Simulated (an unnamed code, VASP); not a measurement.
## Ge: VASP beside the unnamed code

File INCAR:

```
SYSTEM = Ge
PREC = Accurate
ENCUT = 500
EDIFF = 1E-6
ISMEAR = 0
SIGMA = 0.1
LREAL = .False.
LASPH = .True.
NELM = 120
ALGO = Normal
ISIF = 2
LWAVE = .False.
LCHARG = .False.
GGA = PE
NBANDS = 28
GGA_COMPAT = .False.
```

KPOINTS

```
Automatic mesh
0
Gamma
  6 6 6
  0 0 0
```

POSCAR

```
Ge
1.0
   -2.4000000000      2.4000000000      2.4000000000
    2.4000000000     -2.4000000000      2.4000000000
    2.4000000000      2.4000000000     -2.4000000000
Ge
3
Direct
    0.5000000000      0.0000000000      0.5000000000
    0.5000000000      0.5000000000      0.0000000000
    0.0000000000      0.5000000000      0.5000000000
```

Input for the unnamed code:

```yaml
crystal:
  lattice:
    - [-2.4, 2.4, 2.4]
    - [2.4, -2.4, 2.4]
    - [2.4, 2.4, -2.4]
  atoms:
    - { symbol: Ge, position: [0.5, 0.0, 0.5] }
    - { symbol: Ge, position: [0.5, 0.5, 0.0] }
    - { symbol: Ge, position: [0.0, 0.5, 0.5] }
basis:
  ecutwfc: 420
kpoints:
  mp_grid: { grid: [6, 6, 6] }
hamiltonian:
  xc: pbe
scf:
  occupations: { method: gaussian, width: 0.1 }
  lower_state_search: "off"
output:
  forces: true
  stress: true
  eigenvalues: true
```

Alike in both runs: task single point; functional PBE; k mesh 6 × 6 × 6; occupations gaussian, width 0.1 eV; no spin polarisation.

|  | VASP | unnamed code |
| --- | --- | --- |
| version | VASP 6.6.1 | unnamed code |
| potentials or method | VASP PAW PBE potentials, release 64 (Ge_d), cutoff 500 eV | scalar-relativistic, plane waves, PAW |
| valence electrons in the cell | 42 | 42 |

```csv
,VASP,unnamed code,unnamed code less VASP
gap on the k mesh at the Fermi level (eV),none,none,-
pressure (GPa),22.6,22.5,-0.09
```

A gap of «none» marks a metal or a gap that the smearing closes. The functional is the same, so the differences come from potentials, cutoffs and numerics.

Run times:

|  | VASP | unnamed code |
| --- | --- | --- |
| wall time | not given | 1.2 s |
| run on | 1 core | 1 thread |
| processor | Intel Xeon Platinum 8375C (Ice Lake) | Arm Neoverse V2 |
| launch command | `mpirun -np 1 vasp_std > vasp.out` | `dft run input.yaml --threads 1 --pin off --max-ram 2048MiB --backend cpu --events-out ev --progress --plain --runs-dir out` |

Each time is that of a single run on a shared host, so it is rough. A run may also have computed things that aren't shown. The unnamed code was a development build.
